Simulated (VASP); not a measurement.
# Pt4WS2 (an interface model) in VASP: single point with PBEsol+D4

Aim: the single point of Pt4WS2 (an interface model) with PBEsol+D4.

All numbers are computed with VASP 6.6.1; they aren't measurements. Logs are shortened: lines on timing, memory, paths and dates and some standing lists are left out, and cuts for length are marked.

**1. The cell of the first run**

The cell holds layers of an interface, 21 atoms: a = 5.423 Å, b = 5.423 Å, c = 24.542 Å, α = 90.00°, β = 90.00°, γ = 120.00°.

**2. Single point, PBEsol+D4**

INCAR reads:

```
PREC = Accurate
ENCUT = 400
EDIFF = 1E-6
ISMEAR = 1
SIGMA = 0.1
LREAL = False
LASPH = True
NELM = 120
ALGO = Normal
ISIF = 2
LWAVE = False
LCHARG = True
LDIPOL = True
IDIPOL = 3
DIPOL = 0.5 0.5 0.489
GGA = PS
IVDW = 13
LELF = True
LVHAR = True
LVACPOTAV = True
NBANDS = 115
GGA_COMPAT = False
NELMDL = -8
```

KPOINTS reads:

```
Automatic mesh
0
Gamma
  6 6 1
```

POSCAR reads:

```
Pt4WS2
1.0
    0.0000000285      5.4225970919      0.0000000000
   -4.6961068504     -2.7112985213      0.0000000000
    0.0000000000      0.0000000000     24.5416863585
Pt S W
12 6 3
Direct
    0.0000000000      0.0000000000      0.2852289732
    1.0000000000      0.5000000000      0.2852289732
    0.5000000000      1.0000000000      0.2852289732
    0.5000000000      0.5000000000      0.2852289732
    0.3333333333      0.1666666667      0.3799602046
    0.3324432075      0.6623719973      0.3794856327
    0.8299287898      0.1675567925      0.3794856327
    0.8376280027      0.6700712102      0.3794856327
    0.6663920261      0.3412049260      0.4756050330
    0.6666666667      0.8333333333      0.4720416711
    0.1587950740      0.3251871000      0.4756050330
    0.1748129000      0.8336079739      0.4756050330
    0.3293129388      0.8331155891      0.5694922358
    0.0038026503      0.1706870612      0.5694922358
    0.6668844109      0.4961973497      0.5694922358
    0.3321690620      0.8332813845      0.6980664514
    0.0011123225      0.1678309380      0.6980664514
    0.6667186155      0.4988876775      0.6980664514
    0.6667101240      0.1657103554      0.6340756531
    0.3342896446      0.5009997685      0.6340756531
   -0.0009997685      0.8332898760      0.6340756531
```

Potentials or basis: VASP PAW PBE potentials, release 64 (Pt, S, W_sv).

The run is started by

```bash
cat potpaw_PBE.64/Pt/POTCAR potpaw_PBE.64/S/POTCAR potpaw_PBE.64/W_sv/POTCAR > POTCAR
mpirun -np 1 vasp_std > vasp.out
```

OUTCAR:

```text
PREC = Accurate
   ENCUT = 400
   EDIFF = 1E-6
   ISMEAR = 1
   LREAL = False
   LASPH = True
   NELM = 120
   ISIF = 2
   GGA = PS
   IVDW = 13
   NELMDL = -8

 ion  position               nearest neighbor table
   1  0.000  0.000  0.285-   3 2.71   3 2.71   4 2.71   4 2.71   2 2.71   2 2.71   8 2.78   5 2.80
                             7 2.80
   2  0.000  0.500  0.285-   4 2.71   4 2.71   3 2.71   3 2.71   1 2.71   1 2.71   6 2.79   8 2.79
                             7 2.79
   3  0.500  0.000  0.285-   1 2.71   1 2.71   2 2.71   2 2.71   4 2.71   4 2.71   7 2.78   5 2.80
                             6 2.80
   4  0.500  0.500  0.285-   2 2.71   2 2.71   1 2.71   1 2.71   3 2.71   3 2.71   6 2.78   5 2.80
                             8 2.80
   5  0.333  0.167  0.380-   6 2.69   8 2.69   7 2.69   7 2.73   8 2.73   6 2.73   1 2.80   4 2.80
                             3 2.80  11 2.82   9 2.82  12 2.82
   6  0.332  0.662  0.379-   5 2.69   8 2.70   7 2.70   8 2.72   7 2.72   5 2.73  10 2.76   4 2.78
                             2 2.79   3 2.80  12 2.82  11 2.84
   7  0.830  0.168  0.379-   5 2.69   6 2.70   8 2.70   6 2.72   8 2.72   5 2.73  10 2.76   3 2.78
                             2 2.79   1 2.80  11 2.82   9 2.84
   8  0.838  0.670  0.379-   5 2.69   6 2.70   7 2.70   6 2.72   7 2.72   5 2.73  10 2.76   1 2.78
                             2 2.79   4 2.80   9 2.82  12 2.84
   9  0.666  0.341  0.476-  15 2.45  10 2.67  11 2.71  12 2.71  11 2.71  12 2.71  10 2.76   8 2.82
[... 5 lines left out ...]
  12  0.175  0.834  0.476-  13 2.45  10 2.67   9 2.71  11 2.71   9 2.71  11 2.71  10 2.76   6 2.82
                             5 2.82   8 2.84
  13  0.329  0.833  0.569-  21 2.39  20 2.41  19 2.41  12 2.45  10 3.01
  14  0.004  0.171  0.569-  20 2.39  19 2.41  21 2.41  11 2.45  10 3.01
  15  0.667  0.496  0.569-  19 2.39  21 2.41  20 2.41   9 2.45  10 3.01
  16  0.332  0.833  0.698-  21 2.39  20 2.39  19 2.40
  17  0.001  0.168  0.698-  20 2.39  19 2.39  21 2.40
  18  0.667  0.499  0.698-  19 2.39  21 2.39  20 2.40
  19  0.667  0.166  0.634-  15 2.39  18 2.39  17 2.39  16 2.40  14 2.41  13 2.41  21 3.12  20 3.12
                            20 3.14  21 3.14  21 3.14  20 3.14
  20  0.334  0.501  0.634-  14 2.39  17 2.39  16 2.39  18 2.40  13 2.41  15 2.41  21 3.12  19 3.12
                            19 3.14  21 3.14  19 3.14  21 3.14
  21  0.999  0.833  0.634-  13 2.39  16 2.39  18 2.39  17 2.40  15 2.41  14 2.41  20 3.12  19 3.12
                            20 3.14  19 3.14  19 3.14  20 3.14

  LATTYP: Found a hexagonal cell.
 ALAT       =     5.4225970919
 C/A-ratio  =     4.5258177848

  Lattice vectors:

 A1 = (   0.0000000285,   5.4225970919,   0.0000000000)
 A2 = (  -4.6961068504,  -2.7112985213,   0.0000000000)
 A3 = (   0.0000000000,   0.0000000000,  24.5416863585)

Analysis of symmetry for initial positions (statically):
=====================================================================
 Subroutine PRICEL returns:
 Original cell was already a primitive cell.

 Routine SETGRP: Setting up the symmetry group for a
 hexagonal supercell.

 Subroutine GETGRP returns: Found  3 space group operations
 (whereof  1 operations were pure point group operations)
 out of a pool of 24 trial point group operations.

The static configuration has the point symmetry C_1 .
 The point group associated with its full space group is C_3 .

Analysis of symmetry for dynamics (positions and initial velocities):
=====================================================================
 Subroutine PRICEL returns:
 Original cell was already a primitive cell.

 Routine SETGRP: Setting up the symmetry group for a
 hexagonal supercell.

 Subroutine GETGRP returns: Found  3 space group operations
 (whereof  1 operations were pure point group operations)
 out of a pool of 24 trial point group operations.

The dynamic configuration has the point symmetry C_1 .
 The point group associated with its full space group is C_3 .

 Subroutine INISYM returns: Found  3 space group operations
 (whereof  1 operations are pure point group operations),
 and found     1 'primitive' translations

----------------------------------------------------------------------------------------

                                     Primitive cell

  volume of cell :     624.9564

  direct lattice vectors                    reciprocal lattice vectors
     0.000000029  5.422597092  0.000000000    -0.106471171  0.184413480  0.000000000
    -4.696106850 -2.711298521  0.000000000    -0.212942345  0.000000001  0.000000000
     0.000000000  0.000000000 24.541686359     0.000000000  0.000000000  0.040746996

  length of vectors
     5.422597092  5.422597092 24.541686359     0.212942345  0.212942345  0.040746996

  position of ions in fractional coordinates (direct lattice)
     0.000000000  0.000000000  0.285228973
     0.000000000  0.500000000  0.285228973
[... 64 lines left out ...]

 Subroutine IBZKPT returns following result:
 ===========================================

 Found      8 irreducible k-points:

 Following reciprocal coordinates:
            Coordinates               Weight
  0.000000  0.000000  0.000000      1.000000
  0.166667  0.000000  0.000000      6.000000
  0.333333 -0.000000  0.000000      6.000000
  0.500000 -0.000000  0.000000      3.000000
  0.166667  0.166667  0.000000      6.000000
  0.333333  0.166667  0.000000      6.000000
 -0.333333  0.500000  0.000000      6.000000
  0.333333  0.333333  0.000000      2.000000
   k-points           NKPTS =      8   k-points in BZ     NKDIM =      8   number of bands    NBANDS=    115
   number of dos      NEDOS =    301   number of ions     NIONS =     21
   total plane-waves  NPLWV = 207360
   dimension x,y,z NGX =    36 NGY =   36 NGZ =  160
   dimension x,y,z NGXF=    72 NGYF=   72 NGZF=  320
   ions per type =              12   6   3
   NGX,Y,Z   is equivalent  to a cutoff of  11.04, 11.04, 10.84 a.u.
   NGXF,Y,Z  is equivalent  to a cutoff of  22.07, 22.07, 21.68 a.u.
 SYSTEM =  unknown system
   PREC   = accura    normal or accurate (medium, high low for compatibility)
   ISTART =      0    job   : 0-new  1-cont  2-samecut
   ICHARG =      2    charge: 1-file 2-atom 10-const
   ISPIN  =      1    spin polarized calculation?
   LNONCOLLINEAR =      F non collinear calculations
   LSORBIT =      F    spin-orbit coupling
   LASPH  =      T    aspherical Exc in radial PAW
   ENCUT  =  400.0 eV  29.40 Ry    5.42 a.u.   8.84  8.84 40.02*2*pi/ulx,y,z
   NELM   =    120;   NELMIN=  2; NELMDL= -8     # of ELM steps
   EDIFF  = 0.1E-05   stopping-criterion for ELM
   LREAL  =      F    real-space projection
   EDIFFG = 0.1E-04   stopping-criterion for IOM
   NSW    =      0    number of steps for IOM
   IBRION =     -1    ionic relax: 0-MD 1-quasi-New 2-CG
   NFREE  =      0    steps in history (QN), initial steepest desc. (CG)
   ISIF   =      2    stress and relaxation
   ISYM   =      2    0-nonsym 1-usesym 2-fastsym
   POTIM  = 0.5000    time-step for ionic-motion
   TEBEG  =    0.0;   TEEND  =   0.0 temperature during run
   PSTRESS=    0.0 pullay stress
   NELECT =     198.0000    total number of electrons
   NUPDOWN=      -1.0000    fix difference up-down
   EMIN   =  10.00;   EMAX   =-10.00  energy-range for DOS
   EFERMI =   0.00;   METHOD = LEGACY
   ISMEAR =     1;   SIGMA  =   0.10  broadening in eV -4-tet -1-fermi 0-gaus
   EFERMI_NEDOS =   21; number of points for ismear=-14 and -15
   IALGO  =     38    algorithm
   IMIX   =      4    mixing-type and parameters
     AMIX     =   0.40;   BMIX     =  1.00
     AMIX_MAG =   1.60;   BMIX_MAG =  1.00
  volume/ion in A,a.u.               =      29.76       200.83
  Fermi-wavevector in a.u.,A,eV,Ry     =   1.116041  2.109011 16.946690  1.245547
  Thomas-Fermi vector in A             =   2.252651
   LORBIT       =      0    0 simple, 1 ext, 2 COOP (PROOUT), +10 PAW based schemes
   GGA     = PS    functional components
   LHFCALC =     F    Hartree Fock is set to
   AEXX    =    0.0000 exact exchange contribution
   IVDW    =    13    specifies the selected vdW correction
   LEPSILON=     F    determine dielectric tensor
   LRPA    =     F    only Hartree local field effects (RPA)
 non-spin polarized calculation
 Methfessel and Paxton  Order N= 1 SIGMA  =   0.10
  energy-cutoff  :      400.00
  volume of cell :      624.96
 maximum number of plane-waves:     11376
   NGX = 17   NGY = 17   NGZ = 81

 dipolmoment           0.000000      0.000000      0.393864 electrons x Angstroem

 number of electron     198.0000020 magnetization

 dipolmoment           0.000000      0.000000     -0.158185 electrons x Angstroem

 Free energy of the ion-electron system (eV)
  ---------------------------------------------------
  ext. energy  EPLUGINS =         0.00000000
  ---------------------------------------------------
  free energy    TOTEN  =      -154.44458342 eV

  energy without entropy =     -154.44262223  energy(sigma->0) =     -154.44392969

 E-fermi :   2.6487     XC(G=0):  -7.2107

 val. band max:        2.6112840549   @ k =   0.1667   0.1667   0.0000
 cond. band min:       2.6502736798   @ k =   0.1667   0.0000   0.0000
 fundamental gap:      0.0389896249
 Fermi energy:         2.6487129497

 k-point     1 :       0.0000    0.0000    0.0000
  band No.  band energies     occupation
      1     -72.0768      2.00000
      2     -72.0526      2.00000
      3     -72.0526      2.00000
      4     -36.4605      2.00000
      5     -36.4605      2.00000
      6     -36.4235      2.00000
[... 901 lines left out ...]
    110       4.4794     -0.00000
    111       4.4816     -0.00000
 [bands above 111 left out]

------------------------ aborting loop because EDIFF is reached ----------------------------------------

  DFT-D4 for vdW energy calculation

  Edisp (eV):   -6.56001

  FORCE on cell =-STRESS in cart. coord.  units (eV):
  Direction    XX          YY          ZZ          XY          YZ          ZX
  --------------------------------------------------------------------------------------
  -------------------------------------------------------------------------------------
  Total      -7.38391    -7.38391     0.11787     0.00000    -0.00000     0.00000
  in kB     -18.92985   -18.92985     0.30218     0.00000    -0.00000     0.00000
  external pressure =      -12.52 kB  Pullay stress =        0.00 kB

 VOLUME and BASIS-vectors are now :
 -----------------------------------------------------------------------------
  energy-cutoff  :      400.00
  volume of cell :      624.96
      direct lattice vectors                 reciprocal lattice vectors
     0.000000029  5.422597092  0.000000000    -0.106471171  0.184413480  0.000000000
    -4.696106850 -2.711298521  0.000000000    -0.212942345  0.000000001  0.000000000
     0.000000000  0.000000000 24.541686359     0.000000000  0.000000000  0.040746996

 POSITION                                       TOTAL-FORCE (eV/Angst)
 -----------------------------------------------------------------------------------
      0.00000      0.00000      7.00000        -0.077805      0.010752     -0.019036
     -2.34805     -1.35565      7.00000        -0.000000      0.000000      0.133419
      0.00000      2.71130      7.00000         0.029591     -0.072757     -0.019036
     -2.34805      1.35565      7.00000         0.048214      0.062005     -0.019036
     -0.78268      1.35565      9.32486        -0.000000      0.000000     -0.018930
     -3.11057      0.00682      9.31322         0.015555      0.005504     -0.021026
[... 13 lines left out ...]
     -2.35275      0.45436     15.56129         0.003608      0.005514      0.014508
     -3.91322      3.15788     15.56129        -0.006579      0.000367      0.014508
 -----------------------------------------------------------------------------------
    total drift:                                0.000002     -0.000001     -0.000891

  FREE ENERGIE OF THE ION-ELECTRON SYSTEM (eV)
  ---------------------------------------------------
  free  energy   TOTEN  =      -161.0045957600 eV

  energy  without entropy=     -161.0026345660  energy(sigma->0) =     -161.00394203

 vacuum level on the upper side and lower side of the slab         7.520         8.644
```

Wall time 20 min (1 thread of Oxide Virtual Turin-like, shared host); peak memory 0.6 GiB.

What came out:

```
Free energy                : -161.0046 eV
Largest force              : 0.133 eV/Å
Band gap on the k mesh     : zero (bands 99 and 100 overlap by 0.89 eV)
Dispersion energy per atom : -0.312 eV
```

Forces on the atoms (eV/Å):
```
Pt  -0.078  0.011 -0.019
Pt   0.000  0.000  0.133
Pt   0.030 -0.073 -0.019
Pt   0.048  0.062 -0.019
Pt   0.000  0.000 -0.019
Pt   0.016  0.006 -0.021
Pt  -0.003 -0.016 -0.021
Pt  -0.013  0.011 -0.021
Pt  -0.012 -0.018  0.008
Pt   0.000  0.000 -0.043
Pt   0.022 -0.001  0.008
Pt  -0.010  0.020  0.008
S    0.000 -0.018 -0.053
S   -0.015  0.009 -0.053
S    0.015  0.009 -0.053
S    0.001  0.002  0.046
S    0.001 -0.002  0.046
S   -0.002  0.000  0.046
W    0.003 -0.006  0.015
W    0.004  0.006  0.015
W   -0.007  0.000  0.015
```

Caveat: the PAW data sets were made with another functional, which shifts forces and pressure a little; spin-orbit coupling is left out, which moves the levels of the heavy elements.

The gap in the log of VASP goes by the Fermi energy; the results here count the filled bands.